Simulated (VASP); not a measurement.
# Mg2BeS3 (Cm) in VASP: a series of runs

The runs below take Mg2BeS3 through single point, relaxation of cell and atoms, with PBEsol, r2SCAN+rVV10.

Everything below comes from runs of VASP 6.6.1. Logs are shortened: lines on timing, memory, paths and dates and some standing lists are left out, and cuts for length are marked.

## (1) The cell of the first run

Symmetry: Cm, No. 8, monoclinic system. Conventional cell: a = 11.564 Å, b = 3.446 Å, c = 6.213 Å, α = 90.00°, β = 112.92°, γ = 90.00°. Within 3.5 Å of Mg (site symmetry m) lie 5 S at 2.49 to 2.53 Å and 2 Be at 3.05 Å and 3 Mg at 3.36 to 3.45 Å. Mg (site symmetry m) has 6 S at 2.57 to 2.69 Å and 3 Be at 3.01 to 3.32 Å and 3 Mg at 3.36 to 3.45 Å within 3.5 Å. Be (site symmetry m) has 4 S at 2.09 to 2.14 Å within 2.8 Å. Within 2.8 Å of S (site symmetry m) lie 1 Be at 2.13 Å and 4 Mg at 2.53 to 2.57 Å. Within 2.8 Å of S (site symmetry m) lie 2 Be at 2.14 Å and 3 Mg at 2.50 to 2.69 Å. Within 2.8 Å of S (site symmetry m) lie 1 Be at 2.09 Å and 4 Mg at 2.49 to 2.67 Å.

## (2) Single point, PBEsol

File INCAR:

```
PREC = Accurate
ENCUT = 600
EDIFF = 1E-6
ISMEAR = -1
SIGMA = 0.03
LREAL = F
LASPH = T
NELM = 120
ALGO = Normal
ISIF = 2
LWAVE = F
LCHARG = T
GGA = PS
LELF = T
LVHAR = T
NBANDS = 21
GGA_COMPAT = F
```

File KPOINTS:

```
Automatic mesh
0
Gamma
  6 6 4
```

File POSCAR:

```
Mg2BeS3
1.0
    6.4727770472     -1.7228884493      1.4678410590
    6.4727770472      1.7228884493      1.4678410590
   -4.7188679829      0.0000000000      4.0415102650
Mg Be S
2 1 3
Direct
    0.5880930119      0.5880930119      0.8623563652
    0.4352851894      0.4352851894      0.1409862097
    0.1524295847      0.1524295847      0.5545471190
    0.9759670015      0.9759670015      0.4920588720
    0.7545310946      0.7545310946      0.7906336771
    0.0936941278      0.0936941278      0.1594177570
```

Potentials or basis: VASP PAW PBE potentials, release 64 (Mg, Be, S).

On the command line:

```sh
cat potpaw_PBE.64/Mg/POTCAR potpaw_PBE.64/Be/POTCAR potpaw_PBE.64/S/POTCAR > POTCAR
mpirun -np 1 vasp_std > vasp.out
```

OUTCAR:

```text
PREC = Accurate
   ENCUT = 600
   EDIFF = 1E-6
   ISMEAR = -1
   LREAL = F
   LASPH = T
   NELM = 120
   ISIF = 2
   GGA = PS

 ion  position               nearest neighbor table
   1  0.588  0.588  0.862-   6 2.49   6 2.49   5 2.50   4 2.53   4 2.53   2 3.36   2 3.65
   2  0.435  0.435  0.141-   4 2.57   4 2.57   6 2.67   6 2.67   5 2.69   5 2.69   3 3.01   3 3.01
                             1 3.36   1 3.65
   3  0.152  0.152  0.555-   6 2.09   4 2.13   5 2.14   5 2.14   2 3.01   2 3.01
   4  0.976  0.976  0.492-   3 2.13   1 2.53   1 2.53   2 2.57   2 2.57
   5  0.755  0.755  0.791-   3 2.14   3 2.14   1 2.50   2 2.69   2 2.69
   6  0.094  0.094  0.159-   3 2.09   1 2.49   1 2.49   2 2.67   2 2.67

  Warning from LATTYP: Got some problem with cell dimensions!
  Tried to take original basis but could not verify dimensions!
  LATTYP: Found a base centered monoclinic cell.
 ALAT       =    11.5635892381
 B/A-ratio  =     0.2979850657
 C/A-ratio  =     0.5372909782
 COS(beta)  =    -0.3894408515

  Lattice vectors:

 A1 = (  -1.7539090643,   1.7228884493,  -5.5093513240)
 A2 = (  -1.7539090643,  -1.7228884493,  -5.5093513240)
 A3 = (  -4.7188679829,   0.0000000000,   4.0415102650)

Analysis of symmetry for initial positions (statically):
=====================================================================
 Subroutine PRICEL returns:
 Original cell was already a primitive cell.

 Routine SETGRP: Setting up the symmetry group for a
 base centered monoclinic supercell.

 Subroutine GETGRP returns: Found  2 space group operations
 (whereof  2 operations were pure point group operations)
 out of a pool of  4 trial point group operations.

The static configuration has the point symmetry C_1h.

Analysis of symmetry for dynamics (positions and initial velocities):
=====================================================================
 Subroutine PRICEL returns:
 Original cell was already a primitive cell.

 Routine SETGRP: Setting up the symmetry group for a
 base centered monoclinic supercell.

 Subroutine GETGRP returns: Found  2 space group operations
 (whereof  2 operations were pure point group operations)
 out of a pool of  4 trial point group operations.

The dynamic configuration has the point symmetry C_1h.

 Subroutine INISYM returns: Found  2 space group operations
 (whereof  2 operations are pure point group operations),
 and found     1 'primitive' translations

----------------------------------------------------------------------------------------

                                     Primitive cell

  volume of cell :     114.0082

  direct lattice vectors                    reciprocal lattice vectors
     6.472777047 -1.722888449  1.467841059     0.061075203 -0.290210315  0.071311417
     6.472777047  1.722888449  1.467841059     0.061075203  0.290210315  0.071311417
    -4.718867983  0.000000000  4.041510265    -0.044363956  0.000000000  0.195632894

  length of vectors
     6.857094478  6.857094478  6.213012173     0.305020533  0.305020533  0.200600074

  position of ions in fractional coordinates (direct lattice)
     0.588093012  0.588093012  0.862356365
     0.435285189  0.435285189  0.140986210
     0.152429585  0.152429585  0.554547119
     0.975967002  0.975967002  0.492058872
     0.754531095  0.754531095  0.790633677
     0.093694128  0.093694128  0.159417757

  ion indices of the primitive-cell ions
   primitive index   ion index
                 1           1
                 2           2
                 3           3
                 4           4
                 5           5
                 6           6

----------------------------------------------------------------------------------------

 KPOINTS: Automatic mesh

Automatic generation of k-mesh.
 Grid dimensions read from file:
 generate k-points for:    6    6    4

 Generating k-lattice:

  Cartesian coordinates                     Fractional coordinates (reciprocal lattice)
     0.010179201 -0.048368386  0.011885236     0.166666667  0.000000000  0.000000000
     0.010179201  0.048368386  0.011885236     0.000000000  0.166666667  0.000000000
    -0.011090989  0.000000000  0.048908224     0.000000000  0.000000000  0.250000000

  Length of vectors
     0.050836756  0.050836756  0.050150019

  Shift w.r.t. Gamma in fractional coordinates (k-lattice)
     0.000000000  0.000000000  0.000000000

 Subroutine IBZKPT returns following result:
 ===========================================

 Found     47 irreducible k-points:

 Following reciprocal coordinates:
            Coordinates               Weight
  0.000000  0.000000  0.000000      1.000000
  0.166667  0.000000 -0.000000      4.000000
  0.333333 -0.000000 -0.000000      4.000000
  0.500000  0.000000  0.000000      2.000000
  0.166667  0.166667 -0.000000      2.000000
  0.333333  0.166667  0.000000      4.000000
[... 16 lines left out ...]
 -0.333333  0.166667  0.250000      4.000000
 -0.166667  0.166667  0.250000      4.000000
 [... further k-points ...]
   k-points           NKPTS =     47   k-points in BZ     NKDIM =     47   number of bands    NBANDS=     21
   number of dos      NEDOS =    301   number of ions     NIONS =      6
   total plane-waves  NPLWV = 156800
   dimension x,y,z NGX =    56 NGY =   56 NGZ =   50
   dimension x,y,z NGXF=   112 NGYF=  112 NGZF=  100
   ions per type =               2   1   3
   NGX,Y,Z   is equivalent  to a cutoff of  13.58, 13.58, 13.38 a.u.
   NGXF,Y,Z  is equivalent  to a cutoff of  27.15, 27.15, 26.76 a.u.
 SYSTEM =  unknown system
   PREC   = accura    normal or accurate (medium, high low for compatibility)
   ISTART =      0    job   : 0-new  1-cont  2-samecut
   ICHARG =      2    charge: 1-file 2-atom 10-const
   ISPIN  =      1    spin polarized calculation?
   LNONCOLLINEAR =      F non collinear calculations
   LSORBIT =      F    spin-orbit coupling
   LASPH  =      T    aspherical Exc in radial PAW
   ENCUT  =  600.0 eV  44.10 Ry    6.64 a.u.  13.70 13.70 12.41*2*pi/ulx,y,z
   NELM   =    120;   NELMIN=  2; NELMDL= -5     # of ELM steps
   EDIFF  = 0.1E-05   stopping-criterion for ELM
   LREAL  =      F    real-space projection
   EDIFFG = 0.1E-04   stopping-criterion for IOM
   NSW    =      0    number of steps for IOM
   IBRION =     -1    ionic relax: 0-MD 1-quasi-New 2-CG
   NFREE  =      0    steps in history (QN), initial steepest desc. (CG)
   ISIF   =      2    stress and relaxation
   ISYM   =      2    0-nonsym 1-usesym 2-fastsym
   POTIM  = 0.5000    time-step for ionic-motion
   TEBEG  =    0.0;   TEEND  =   0.0 temperature during run
   PSTRESS=    0.0 pullay stress
   NELECT =      24.0000    total number of electrons
   NUPDOWN=      -1.0000    fix difference up-down
   EMIN   =  10.00;   EMAX   =-10.00  energy-range for DOS
   EFERMI =   0.00;   METHOD = LEGACY
   ISMEAR =    -1;   SIGMA  =   0.03  broadening in eV -4-tet -1-fermi 0-gaus
   EFERMI_NEDOS =   21; number of points for ismear=-14 and -15
   IALGO  =     38    algorithm
   IMIX   =      4    mixing-type and parameters
     AMIX     =   0.40;   BMIX     =  1.00
     AMIX_MAG =   1.60;   BMIX_MAG =  1.00
  volume/ion in A,a.u.               =      19.00       128.23
  Fermi-wavevector in a.u.,A,eV,Ry     =   0.973868  1.840343 12.904013  0.948418
  Thomas-Fermi vector in A             =   2.104282
   LORBIT       =      0    0 simple, 1 ext, 2 COOP (PROOUT), +10 PAW based schemes
   GGA     = PS    functional components
   LHFCALC =     F    Hartree Fock is set to
   AEXX    =    0.0000 exact exchange contribution
   IVDW    =     0    specifies the selected vdW correction
   LEPSILON=     F    determine dielectric tensor
   LRPA    =     F    only Hartree local field effects (RPA)
 non-spin polarized calculation
  energy-cutoff  :      600.00
  volume of cell :      114.01
 maximum number of plane-waves:      3824
   NGX = 27   NGY = 27   NGZ = 25

 number of electron      24.0000000 magnetization

 Free energy of the ion-electron system (eV)
  ---------------------------------------------------
  ext. energy  EPLUGINS =         0.00000000
  ---------------------------------------------------
  free energy    TOTEN  =       -27.39181275 eV

  energy without entropy =      -27.39181275  energy(sigma->0) =      -27.39181275

 E-fermi :   3.4278     XC(G=0):  -9.0276

 val. band max:        2.8036060089   @ k =   0.5000   0.5000   0.0000
 cond. band min:       5.3663553634   @ k =   0.5000   0.0000   0.0000
 fundamental gap:      2.5627493545
 Fermi energy:         3.4278024932

 k-point     1 :       0.0000    0.0000    0.0000
  band No.  band energies     occupation
      1     -10.2911      2.00000
      2      -8.9722      2.00000
      3      -8.6198      2.00000
      4      -2.2396      2.00000
      5      -1.8859      2.00000
      6      -0.2405      2.00000
[... 13 lines left out ...]
     20      10.2861      0.00000
     21      10.5474      0.00000

 k-point     2 :       0.1667    0.0000   -0.0000
  band No.  band energies     occupation
      1     -10.0779      2.00000
      2      -8.8774      2.00000
      3      -8.4951      2.00000
      4      -2.0855      2.00000
      5      -1.6058      2.00000
      6      -0.1898      2.00000
[... 13 lines left out ...]
     20      10.6402      0.00000
     21      10.9208      0.00000

 k-point     3 :       0.3333   -0.0000   -0.0000
  band No.  band energies     occupation
      1      -9.5361      2.00000
      2      -8.7242      2.00000
      3      -8.2149      2.00000
      4      -1.8118      2.00000
      5      -1.6749      2.00000
      6      -1.3978      2.00000
[... 13 lines left out ...]
     20      10.6813      0.00000
     21      11.2129      0.00000
[... 457 lines left out ...]
 k-point    23 :      -0.3333    0.1667    0.2500
  band No.  band energies     occupation
      1      -9.0317      2.00000
      2      -8.7332      2.00000
      3      -8.1957      2.00000
      4      -2.4818      2.00000
      5      -1.9043      2.00000
      6      -0.9817      2.00000
[... 13 lines left out ...]
     20      10.5230      0.00000
     21      11.0153      0.00000

 k-point    24 :      -0.1667    0.1667    0.2500
  band No.  band energies     occupation
      1      -9.4311      2.00000
      2      -8.7477      2.00000
      3      -8.3579      2.00000
      4      -1.9072      2.00000
      5      -1.6290      2.00000
      6      -0.9440      2.00000
[... 13 lines left out ...]
     20      10.4793      0.00000
     21      11.0879      0.00000

 [... further k-points ...]
[... 5 lines left out ...]
  --------------------------------------------------------------------------------------
  -------------------------------------------------------------------------------------
  Total       -0.0100114     -0.0594306     -0.0331231      0.0000000      0.0000000      0.0083370
  in kB       -0.1406927     -0.8351884     -0.4654852      0.0000000      0.0000000      0.1171607
  external PRESSURE =      -0.4804554 kB  Pullay stress =       0.0000000 kB

 VOLUME and BASIS-vectors are now :
 -----------------------------------------------------------------------------
  energy-cutoff  :      600.00
  volume of cell :      114.01
      direct lattice vectors                 reciprocal lattice vectors
     6.472777047 -1.722888449  1.467841059     0.061075203 -0.290210315  0.071311417
     6.472777047  1.722888449  1.467841059     0.061075203  0.290210315  0.071311417
    -4.718867983  0.000000000  4.041510265    -0.044363956  0.000000000  0.195632894

 POSITION                                       TOTAL-FORCE (eV/Angst)
 -----------------------------------------------------------------------------------
      3.54384      0.00000      5.21168        -0.001030      0.000000      0.002181
      4.96971      0.00000      1.84766         0.006591      0.000000      0.005237
     -0.64355      0.00000      2.68869        -0.002388      0.000000     -0.001932
     10.31247      0.00000      4.85379        -0.012077      0.000000     -0.008406
      6.03693      0.00000      5.41042         0.001115      0.000000      0.021897
      0.46065      0.00000      0.91934         0.007789      0.000000     -0.018976
 -----------------------------------------------------------------------------------
    total drift:                               -0.000072      0.000000      0.000006

  FREE ENERGIE OF THE ION-ELECTRON SYSTEM (eV)
  ---------------------------------------------------
  free  energy   TOTEN  =       -27.3918127501 eV

  energy  without entropy=      -27.3918127501  energy(sigma->0) =      -27.39181275
```

It took 5.8 min on 1 thread of Oxide Virtual Turin-like, shared host; peak memory 0.44 GiB.

What came out:

* Free energy: -27.3918 eV
* Pressure: 0.0 GPa
* Largest force: 0.022 eV/Å
* Band gap on the k mesh: 2.56 eV (least direct gap 3.08 eV)

Forces on the atoms (eV/Å):
```
Mg  -0.001  0.000  0.002
Mg   0.007  0.000  0.005
Be  -0.002  0.000 -0.002
S   -0.012  0.000 -0.008
S    0.001  0.000  0.022
S    0.008  0.000 -0.019
```

Levels at points of the mesh, in eV from the valence-band top:
```tsv
k point	band 8	band 9	band 10	band 11	band 12	band 13	band 14	band 15	band 16	band 17
(0.00, 0.00, 0.00)	-1.77	-0.57	-0.55	-0.52	-0.04	3.08	4.42	5.59	6.14	6.42
(0.50, 0.00, 0.00)	-2.65	-2.13	-1.66	-1.07	-0.52	2.56	3.63	4.24	5.21	5.79
(0.50, 0.50, 0.00)	-1.93	-1.23	-0.80	-0.32	0.00	3.75	4.10	5.19	5.52	6.07
(0.00, 0.00, 0.50)	-1.85	-1.51	-0.52	-0.33	-0.15	3.84	4.26	4.88	5.46	5.96
(0.50, 0.00, 0.50)	-2.77	-2.07	-1.71	-1.26	-0.82	2.86	4.00	4.47	5.27	5.86
(0.50, 0.50, 0.50)	-1.74	-1.62	-0.78	-0.45	-0.24	3.30	4.50	5.05	5.39	5.85
```

Caveat: the PAW data sets were made with another functional, which shifts forces and pressure a little. A k mesh can miss the band edges.

(Part 1 of 3 ends here.)
